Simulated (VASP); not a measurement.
# GaSe2 (Fm-3m) in VASP: a series of runs

Runs on GaSe2. Level: PBE. Tasks: single point, relaxation of cell and atoms.

Everything below comes from runs of VASP 6.6.1. Logs are shortened: lines on timing, memory, paths and dates and some standing lists are left out, and cuts for length are marked.

### 1 The cell of the first run

The structure is cubic, space group Fm-3m (No. 225). Conventional cell: a = 6.506 Å, b = 6.506 Å, c = 6.506 Å, α = 90.00°, β = 90.00°, γ = 90.00°. Ga (site symmetry m-3m) has 8 Se at 2.82 Å within 3.7 Å. Within 3.7 Å of Se (site symmetry -43m) lie 4 Ga at 2.82 Å and 6 Se at 3.25 Å.

The cell was generated, and may not be a known phase.

### 2 Single point, PBE

The input, INCAR:

```
SYSTEM = GaSe2
  PREC = Accurate
  ENCUT = 500
  EDIFF = 1E-6
  ISMEAR = 0
  SIGMA = 0.1
  LREAL = .FALSE.
  LASPH = .TRUE.
  NELM = 120
  ALGO = Normal
  ISIF = 2
  LWAVE = .FALSE.
  LCHARG = .FALSE.
  GGA = PE
  NBANDS = 20
  GGA_COMPAT = .FALSE.
```

The input, KPOINTS:

```
Automatic mesh
0
G
  4 4 4
  0 0 0
```

The input, POSCAR:

```
GaSe2
1.0
    0.0000000000      3.2527630034      3.2527630034
    3.2527630034      0.0000000000      3.2527630034
    3.2527630034      3.2527630034      0.0000000000
Ga Se
1 2
Direct
    0.0000000000      0.0000000000      0.0000000000
    0.7500000000      0.7500000000      0.7500000000
    0.2500000000      0.2500000000      0.2500000000
```

Potentials or basis: VASP PAW PBE potentials, release 64 (Ga_d, Se).

Command:

```
$ cat potpaw_PBE.64/Ga_d/POTCAR potpaw_PBE.64/Se/POTCAR > POTCAR
$ mpirun -np 1 vasp_std > vasp.out
```

OUTCAR:

```text
SYSTEM = GaSe2
   PREC = Accurate
   ENCUT = 500
   EDIFF = 1E-6
   ISMEAR = 0
   LREAL = .FALSE.
   LASPH = .TRUE.
   NELM = 120
   ISIF = 2
   GGA = PE

 ion  position               nearest neighbor table
   1  0.000  0.000  0.000-   2 2.82   2 2.82   2 2.82   2 2.82   3 2.82   3 2.82   3 2.82   3 2.82

   2  0.750  0.750  0.750-   1 2.82   1 2.82   1 2.82   1 2.82
   3  0.250  0.250  0.250-   1 2.82   1 2.82   1 2.82   1 2.82

  LATTYP: Found a face centered cubic cell.
 ALAT       =     6.5055260068

  Lattice vectors:

 A1 = (   0.0000000000,   3.2527630034,   3.2527630034)
 A2 = (   3.2527630034,   0.0000000000,   3.2527630034)
 A3 = (   3.2527630034,   3.2527630034,   0.0000000000)

Analysis of symmetry for initial positions (statically):
=====================================================================
 Subroutine PRICEL returns:
 Original cell was already a primitive cell.

 Routine SETGRP: Setting up the symmetry group for a
 face centered cubic supercell.

 Subroutine GETGRP returns: Found 48 space group operations
 (whereof 48 operations were pure point group operations)
 out of a pool of 48 trial point group operations.

The static configuration has the point symmetry O_h .

Analysis of symmetry for dynamics (positions and initial velocities):
=====================================================================
 Subroutine PRICEL returns:
 Original cell was already a primitive cell.

 Routine SETGRP: Setting up the symmetry group for a
 face centered cubic supercell.

 Subroutine GETGRP returns: Found 48 space group operations
 (whereof 48 operations were pure point group operations)
 out of a pool of 48 trial point group operations.

The dynamic configuration has the point symmetry O_h .

 Subroutine INISYM returns: Found 48 space group operations
 (whereof 48 operations are pure point group operations),
 and found     1 'primitive' translations

----------------------------------------------------------------------------------------

                                     Primitive cell

  volume of cell :      68.8315

  direct lattice vectors                    reciprocal lattice vectors
     0.000000000  3.252763003  3.252763003    -0.153715472  0.153715472  0.153715472
     3.252763003  0.000000000  3.252763003     0.153715472 -0.153715472  0.153715472
     3.252763003  3.252763003  0.000000000     0.153715472  0.153715472 -0.153715472

  length of vectors
     4.600101555  4.600101555  4.600101555     0.266243007  0.266243007  0.266243007

  position of ions in fractional coordinates (direct lattice)
     0.000000000  0.000000000  0.000000000
     0.750000000  0.750000000  0.750000000
     0.250000000  0.250000000  0.250000000

  ion indices of the primitive-cell ions
   primitive index   ion index
                 1           1
                 2           2
                 3           3

----------------------------------------------------------------------------------------

 KPOINTS: Automatic mesh

Automatic generation of k-mesh.
 Grid dimensions read from file:
 generate k-points for:    4    4    4

 Generating k-lattice:

  Cartesian coordinates                     Fractional coordinates (reciprocal lattice)
    -0.038428868  0.038428868  0.038428868     0.250000000  0.000000000  0.000000000
     0.038428868 -0.038428868  0.038428868     0.000000000  0.250000000  0.000000000
     0.038428868  0.038428868 -0.038428868     0.000000000  0.000000000  0.250000000

  Length of vectors
     0.066560752  0.066560752  0.066560752

  Shift w.r.t. Gamma in fractional coordinates (k-lattice)
     0.000000000  0.000000000  0.000000000

 Subroutine IBZKPT returns following result:
 ===========================================

 Found      8 irreducible k-points:

 Following reciprocal coordinates:
            Coordinates               Weight
  0.000000  0.000000  0.000000      1.000000
  0.250000  0.000000  0.000000      8.000000
  0.500000  0.000000  0.000000      4.000000
  0.250000  0.250000  0.000000      6.000000
  0.500000  0.250000  0.000000     24.000000
 -0.250000  0.250000  0.000000     12.000000
  0.500000  0.500000  0.000000      3.000000
 -0.250000  0.500000  0.250000      6.000000
   k-points           NKPTS =      8   k-points in BZ     NKDIM =      8   number of bands    NBANDS=     20
   number of dos      NEDOS =    301   number of ions     NIONS =      3
   total plane-waves  NPLWV =  46656
   dimension x,y,z NGX =    36 NGY =   36 NGZ =   36
   dimension x,y,z NGXF=    72 NGYF=   72 NGZF=   72
   ions per type =               1   2
   NGX,Y,Z   is equivalent  to a cutoff of  13.01, 13.01, 13.01 a.u.
   NGXF,Y,Z  is equivalent  to a cutoff of  26.02, 26.02, 26.02 a.u.
 SYSTEM =  GaSe2
   PREC   = accura    normal or accurate (medium, high low for compatibility)
   ISTART =      0    job   : 0-new  1-cont  2-samecut
   ICHARG =      2    charge: 1-file 2-atom 10-const
   ISPIN  =      1    spin polarized calculation?
   LNONCOLLINEAR =      F non collinear calculations
   LSORBIT =      F    spin-orbit coupling
   LASPH  =      T    aspherical Exc in radial PAW
   ENCUT  =  500.0 eV  36.75 Ry    6.06 a.u.   8.39  8.39  8.39*2*pi/ulx,y,z
   NELM   =    120;   NELMIN=  2; NELMDL= -5     # of ELM steps
   EDIFF  = 0.1E-05   stopping-criterion for ELM
   LREAL  =      F    real-space projection
   EDIFFG = 0.1E-04   stopping-criterion for IOM
   NSW    =      0    number of steps for IOM
   IBRION =     -1    ionic relax: 0-MD 1-quasi-New 2-CG
   NFREE  =      0    steps in history (QN), initial steepest desc. (CG)
   ISIF   =      2    stress and relaxation
   ISYM   =      2    0-nonsym 1-usesym 2-fastsym
   POTIM  = 0.5000    time-step for ionic-motion
   TEBEG  =    0.0;   TEEND  =   0.0 temperature during run
   PSTRESS=    0.0 pullay stress
   NELECT =      25.0000    total number of electrons
   NUPDOWN=      -1.0000    fix difference up-down
   EMIN   =  10.00;   EMAX   =-10.00  energy-range for DOS
   EFERMI =   0.00;   METHOD = LEGACY
   ISMEAR =     0;   SIGMA  =   0.10  broadening in eV -4-tet -1-fermi 0-gaus
   EFERMI_NEDOS =   21; number of points for ismear=-14 and -15
   IALGO  =     38    algorithm
   IMIX   =      4    mixing-type and parameters
     AMIX     =   0.40;   BMIX     =  1.00
     AMIX_MAG =   1.60;   BMIX_MAG =  1.00
  volume/ion in A,a.u.               =      22.94       154.83
  Fermi-wavevector in a.u.,A,eV,Ry     =   1.168044  2.207282 18.562782  1.364326
  Thomas-Fermi vector in A             =   2.304536
   LORBIT       =      0    0 simple, 1 ext, 2 COOP (PROOUT), +10 PAW based schemes
   GGA     = PE    functional components
   LHFCALC =     F    Hartree Fock is set to
   AEXX    =    0.0000 exact exchange contribution
   IVDW    =     0    specifies the selected vdW correction
   LEPSILON=     F    determine dielectric tensor
   LRPA    =     F    only Hartree local field effects (RPA)
 non-spin polarized calculation
 Gauss-broadening in eV      SIGMA  =   0.10
  energy-cutoff  :      500.00
  volume of cell :       68.83
 maximum number of plane-waves:      1807
 NGX is ok and might be reduce to    36

 number of electron      24.9999991 magnetization

 Free energy of the ion-electron system (eV)
  ---------------------------------------------------
  ext. energy  EPLUGINS =         0.00000000
  ---------------------------------------------------
  free energy    TOTEN  =        -9.42372961 eV

  energy without entropy =       -9.40354995  energy(sigma->0) =       -9.41363978

 E-fermi :   4.0514     XC(G=0):  -9.7627

 val. band max:        4.0288269285   @ k =   0.5000   0.2500   0.0000
 cond. band min:       4.3550581761   @ k =  -0.2500   0.2500   0.0000
 fundamental gap:      0.3262312477
 Fermi energy:         4.0514350756

 k-point     1 :       0.0000    0.0000    0.0000
  band No.  band energies     occupation
      1     -11.0141      2.00000
      2     -11.0141      2.00000
      3     -11.0141      2.00000
      4     -10.9769      2.00000
      5     -10.9769      2.00000
      6     -10.5344      2.00000
      7      -7.2185      2.00000
      8       0.9470      2.00000
      9       0.9470      2.00000
     10       0.9470      2.00000
     11       1.6718      2.00000
     12       2.9722      2.00000
     13       2.9722      2.00000
     14       2.9722      2.00000
     15       6.5411      0.00000
     16       6.5411      0.00000
     17       6.5411      0.00000
     18      10.2418      0.00000
     19      10.2418      0.00000
     20      11.1443      0.00000

 k-point     2 :       0.2500    0.0000    0.0000
  band No.  band energies     occupation
      1     -11.0487      2.00000
      2     -11.0096      2.00000
      3     -11.0096      2.00000
      4     -10.9768      2.00000
      5     -10.9768      2.00000
      6     -10.0855      2.00000
      7      -7.6775      2.00000
      8      -0.7237      2.00000
      9       0.8677      2.00000
     10       0.8677      2.00000
     11       1.2102      2.00000
     12       2.4257      2.00000
     13       2.4257      2.00000
     14       5.0820      0.00000
     15       7.4175      0.00000
     16       7.4175      0.00000
     17       7.9059      0.00000
     18      11.9293      0.00000
     19      11.9293      0.00000
     20      12.6862      0.00000

 k-point     3 :       0.5000    0.0000    0.0000
  band No.  band energies     occupation
      1     -11.0899      2.00000
      2     -11.0060      2.00000
      3     -11.0060      2.00000
      4     -10.9760      2.00000
      5     -10.9760      2.00000
      6      -8.9057      2.00000
      7      -8.8950      2.00000
      8      -1.6741      2.00000
      9       0.9017      2.00000
     10       0.9017      2.00000
     11       1.1801      2.00000
     12       1.8274      2.00000
     13       1.8274      2.00000
     14       5.9012      0.00000
     15       9.0567      0.00000
     16       9.0567      0.00000
     17      11.0865      0.00000
     18      11.2398      0.00000
     19      12.3221      0.00000
     20      12.3221      0.00000

 k-point     4 :       0.2500    0.2500    0.0000
  band No.  band energies     occupation
      1     -11.0547      2.00000
      2     -11.0053      2.00000
      3     -11.0053      2.00000
      4     -10.9799      2.00000
      5     -10.9749      2.00000
      6      -9.9862      2.00000
      7      -7.6477      2.00000
      8      -1.4507      2.00000
      9      -0.1426      2.00000
     10      -0.1426      2.00000
     11       2.7483      2.00000
     12       3.6695      2.00000
     13       3.8292      1.99833
     14       3.8292      1.99833
     15       6.5497      0.00000
     16       8.5590      0.00000
     17       8.5590      0.00000
     18      10.9523      0.00000
     19      12.7205      0.00000
     20      13.3188      0.00000

 k-point     5 :       0.5000    0.2500    0.0000
  band No.  band energies     occupation
      1     -11.0752      2.00000
      2     -11.0238      2.00000
      3     -11.0008      2.00000
      4     -10.9802      2.00000
      5     -10.9747      2.00000
      6      -9.1801      2.00000
      7      -8.3311      2.00000
      8      -2.8021      2.00000
      9      -0.3430      2.00000
     10      -0.2690      2.00000
     11       2.6970      2.00000
     12       3.4694      2.00000
     13       4.0288      1.25083
     14       4.5338      0.00000
     15       8.7349      0.00000
     16       9.6127      0.00000
     17       9.8345      0.00000
     18      11.4432      0.00000
     19      12.8941      0.00000
     20      13.8522      0.00000

 k-point     6 :      -0.2500    0.2500    0.0000
  band No.  band energies     occupation
      1     -11.0523      2.00000
      2     -11.0394      2.00000
      3     -11.0044      2.00000
      4     -10.9774      2.00000
      5     -10.9773      2.00000
      6      -9.4184      2.00000
      7      -8.2197      2.00000
      8      -2.3394      2.00000
      9       0.1157      2.00000
     10       0.6390      2.00000
     11       1.4813      2.00000
     12       2.3126      2.00000
     13       4.3551      0.00002
     14       4.9720      0.00000
     15       7.9092      0.00000
     16       9.0128      0.00000
     17       9.9628      0.00000
     18      10.3848      0.00000
     19      13.4286      0.00000
     20      14.3051      0.00000

 k-point     7 :       0.5000    0.5000    0.0000
  band No.  band energies     occupation
      1     -11.0992      2.00000
      2     -10.9962      2.00000
      3     -10.9962      2.00000
      4     -10.9832      2.00000
      5     -10.9728      2.00000
      6      -9.2253      2.00000
      7      -7.9896      2.00000
      8      -3.5234      2.00000
      9      -0.8204      2.00000
     10      -0.8204      2.00000
     11       3.1522      2.00000
     12       4.5582      0.00000
     13       4.5582      0.00000
     14       5.2435      0.00000
     15       7.9769      0.00000
     16      10.5444      0.00000
     17      10.5444      0.00000
     18      11.2241      0.00000
     19      12.2086      0.00000
     20      13.4751      0.00000

 k-point     8 :      -0.2500    0.5000    0.2500
  band No.  band energies     occupation
      1     -11.0564      2.00000
      2     -11.0564      2.00000
      3     -10.9962      2.00000
      4     -10.9805      2.00000
      5     -10.9753      2.00000
      6      -8.6731      2.00000
      7      -8.6731      2.00000
      8      -3.3956      2.00000
      9      -1.2807      2.00000
     10       1.2862      2.00000
     11       1.2862      2.00000
     12       4.3800      0.00000
     13       4.8253      0.00000
     14       4.9291      0.00000
     15       7.8978      0.00000
     16       9.7647      0.00000
     17       9.7647      0.00000
     18      12.7087      0.00000
     19      13.6811      0.00000
     20      13.6811      0.00000

------------------------ aborting loop because EDIFF is reached ----------------------------------------

  FORCE on cell =-STRESS in cart. coord.  units (eV):
  Direction    XX          YY          ZZ          XY          YZ          ZX
  --------------------------------------------------------------------------------------
  -------------------------------------------------------------------------------------
  Total        0.0336575      0.0336575      0.0336575      0.0000000     -0.0000000     -0.0000000
  in kB        0.7834380      0.7834380      0.7834380      0.0000000     -0.0000000     -0.0000000
  external PRESSURE =       0.7834380 kB  Pullay stress =       0.0000000 kB

 VOLUME and BASIS-vectors are now :
 -----------------------------------------------------------------------------
  energy-cutoff  :      500.00
  volume of cell :       68.83
      direct lattice vectors                 reciprocal lattice vectors
     0.000000000  3.252763003  3.252763003    -0.153715472  0.153715472  0.153715472
     3.252763003  0.000000000  3.252763003     0.153715472 -0.153715472  0.153715472
     3.252763003  3.252763003  0.000000000     0.153715472  0.153715472 -0.153715472

 POSITION                                       TOTAL-FORCE (eV/Angst)
 -----------------------------------------------------------------------------------
      0.00000      0.00000      0.00000         0.000000      0.000000      0.000000
      4.87914      4.87914      4.87914        -0.000000      0.000000     -0.000000
      1.62638      1.62638      1.62638         0.000000     -0.000000      0.000000
 -----------------------------------------------------------------------------------
    total drift:                               -0.000000      0.000000      0.000000

  FREE ENERGIE OF THE ION-ELECTRON SYSTEM (eV)
  ---------------------------------------------------
  free  energy   TOTEN  =        -9.4237296132 eV

  energy  without entropy=       -9.4035499489  energy(sigma->0) =       -9.41363978
```

Wall time 15 s (1 thread of Intel Xeon (Emerald Rapids), shared host); peak memory 0.2 GiB.

Results:

| Quantity | Value |
| --- | --- |
| Free energy | -9.4237 eV |
| Pressure | 0.1 GPa |
| Band gap on the k mesh | zero (an odd number of electrons rules out a gap without spin polarisation) |

Caveat: the k points lie up to 0.42 Å⁻¹ apart, too coarse for converged energies and pressures of a metal; an odd number of electrons without spin polarisation forces a metal; a magnetic or distorted state may lie lower.

### 3 Relaxation of cell and atoms, PBE

This run uses another cell than the first one, of 32.01 Å³/atom.

The input, INCAR:

```
SYSTEM = GaSe2
PREC     = Accurate       ! precision mode
ENCUT    = 500            ! plane-wave cutoff, eV
EDIFF    = 1E-7           ! SCF threshold, eV
ISMEAR   = 0              ! smearing method
SIGMA    = 0.1            ! smearing width, eV
LREAL    = .False.        ! projectors in reciprocal space
LASPH    = .True.         ! aspherical terms in the spheres
NELM     = 120            ! most SCF steps
ALGO     = Normal         ! electronic algorithm
ISIF     = 3              ! what is computed and relaxed
LWAVE    = .False.        ! write WAVECAR
LCHARG   = .False.        ! write CHGCAR
GGA      = PE             ! functional
IBRION   = 2              ! ionic algorithm
NSW      = 90             ! ionic steps
EDIFFG   = -0.04          ! ionic threshold
GGA_COMPAT= .False.      
NELMIN   = 4
```

The input, KPOINTS:

```
regular mesh
0
Gamma
  4 4 4
  0 0 0
```

The input, POSCAR:

```
GaSe2
1.0
    0.0000000000      3.6344939200      3.6344939200
    3.6344939200      0.0000000000      3.6344939200
    3.6344939200      3.6344939200      0.0000000000
Ga Se
1 2
Direct
    0.0000000000      0.0000000000      0.0000000000
    0.7500000000      0.7500000000      0.7500000000
    0.2500000000      0.2500000000      0.2500000000
```

Potentials or basis: VASP PAW PBE potentials, release 64 (Ga_d, Se).

Command:

```
$ cat potpaw_PBE.64/Ga_d/POTCAR potpaw_PBE.64/Se/POTCAR > POTCAR
$ mpirun -np 1 vasp_std > vasp.out
```

Run time: 93 s. Hardware: 1 thread of Intel Xeon 8481C, shared host; peak memory 0.24 GiB.

Results (log left out):

```yaml
Free_energy: -9.4254 eV
Relaxed_volume: 22.94 Å³/atom
Relaxed_cell: a = 4.600 Å, b = 4.600 Å, c = 4.600 Å, α = 60.00°, β = 60.00°, γ = 60.00°
Space_group_after_relaxing_to_0.1_Å: Fm-3m (No. 225)
Energy_gained_by_relaxing: 324.1 meV/atom
Ionic_steps: 4
Pressure_after_relaxing: 0.1 GPa
Band_gap_on_the_k_mesh: zero (an odd number of electrons rules out a gap without spin polarisation)
```

The path:
| step | energy change (eV) | largest force (eV/Å) | pressure (GPa) | volume (Å³) |
| --- | --- | --- | --- | --- |
| 1 | 0.0000 | 0.0000 | -7.98 | 96.02 |
| 2 | -0.8774 | 0.0000 | -4.21 | 75.53 |
| 3 | -0.9713 | 0.0000 | -0.54 | 69.58 |
| 4 | -0.9724 | 0.0000 | 0.05 | 68.81 |

Final structure:
```xyz
3
Lattice="0.0000 3.2524 3.2524 3.2524 0.0000 3.2524 3.2524 3.2524 0.0000" Properties=species:S:1:pos:R:3 pbc="T T T"
Ga    0.0000    0.0000    0.0000
Se    4.8786    4.8786    4.8786
Se    1.6262    1.6262    1.6262
```

Levels at points of the mesh, in eV from the Fermi level:
```csv
k point,band 10,band 11,band 12,band 13,band 14,band 15,band 16
"(0.00, 0.00, 0.00)",-3.11,-2.38,-1.08,-1.08,-1.08,2.49,2.49
"(0.50, 0.00, 0.00)",-3.15,-2.87,-2.23,-2.23,1.85,5.01,5.01
"(0.50, 0.50, 0.00)",-4.87,-0.90,0.51,0.51,1.19,3.93,6.49
```

Caveat: the k points lie up to 0.42 Å⁻¹ apart in the final cell, too coarse for converged energies and pressures of a metal; the volume moved by over 15 % at a fixed basis, so the end points are rough; an odd number of electrons without spin polarisation forces a metal; a magnetic or distorted state may lie lower.

The gap in the log of VASP goes by the Fermi energy; the results here count the filled bands.